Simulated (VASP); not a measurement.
Set up this calculation in VASP 6.6.1, as the native input.

| Quantity | Value |
| --- | --- |
| Task | single point |
| Functional | HF |
| Potentials or basis | VASP PAW PBE potentials, release 64 (Te, Cd) |
| Cutoff | 520 eV |
| k mesh | 4 × 4 × 4 |
| Occupations | fermi-dirac, width 0.05 eV |
| Spin | no spin polarisation |
| Dipole correction | no |
| Grid for exact exchange (PRECFOCK) | Normal |
| Further INCAR settings | ALGO = Normal; EDIFF = 1e-06; NBANDS = 16 |
| Share of exact exchange | 1 |

The system is CdTe.

```
CELL_PARAMETERS angstrom
0.00000 3.20500 3.20500
3.20500 0.00000 3.20500
3.20500 3.20500 0.00000
ATOMIC_POSITIONS crystal
Te 0.75000 0.75000 0.75000
Cd 0.00000 0.00000 0.00000
```

One way to write it, as run:

POSCAR

```
CdTe
1.0
    0.0000000000      3.2050000000      3.2050000000
    3.2050000000      0.0000000000      3.2050000000
    3.2050000000      3.2050000000      0.0000000000
Te Cd
1 1
Direct
    0.7500000000      0.7500000000      0.7500000000
    0.0000000000      0.0000000000      0.0000000000
```

INCAR.step1

```
PREC = Accurate
ENCUT = 520
EDIFF = 1E-5
ISMEAR = -1
SIGMA = 0.05
LREAL = F
LASPH = T
NELM = 80
ALGO = Normal
ISIF = 2
LWAVE = T
LCHARG = F
GGA = PE
NBANDS = 16
```

INCAR.step2

```
PREC = Accurate
ENCUT = 520
EDIFF = 1E-6
ISMEAR = -1
SIGMA = 0.05
LREAL = F
LASPH = T
NELM = 80
ALGO = Normal
ISIF = 2
LWAVE = F
LCHARG = F
GGA = PE
LHFCALC = T
AEXX = 1.0
ALDAC = 0.0
AGGAC = 0.0
PRECFOCK = Normal
ISTART = 1
NBANDS = 16
```

KPOINTS

```
Automatic mesh
0
Gamma
  4 4 4
```

Potentials or basis: VASP PAW PBE potentials, release 64 (Te, Cd).

Command:

```bash
$ cat potpaw_PBE.64/Te/POTCAR potpaw_PBE.64/Cd/POTCAR > POTCAR
$ cp INCAR.step1 INCAR
$ mpirun -np 1 vasp_std > vasp.out
$ cp INCAR.step2 INCAR
$ mpirun -np 1 vasp_std > vasp.out
```

It gave:

The pressure is 6.1 GPa and the band gap on the k mesh is 6.82 eV.

Caveat: the k points lie up to 0.42 Å⁻¹ apart; the PAW data sets were made with another functional, which shifts forces and pressure a little; spin-orbit coupling is left out, which moves the levels of the heavy elements.

Wall time 50 min on 1 thread of AMD EPYC 7R43 64-Core Processor (Zen 3), on a shared host, peak memory 0.18 GiB.
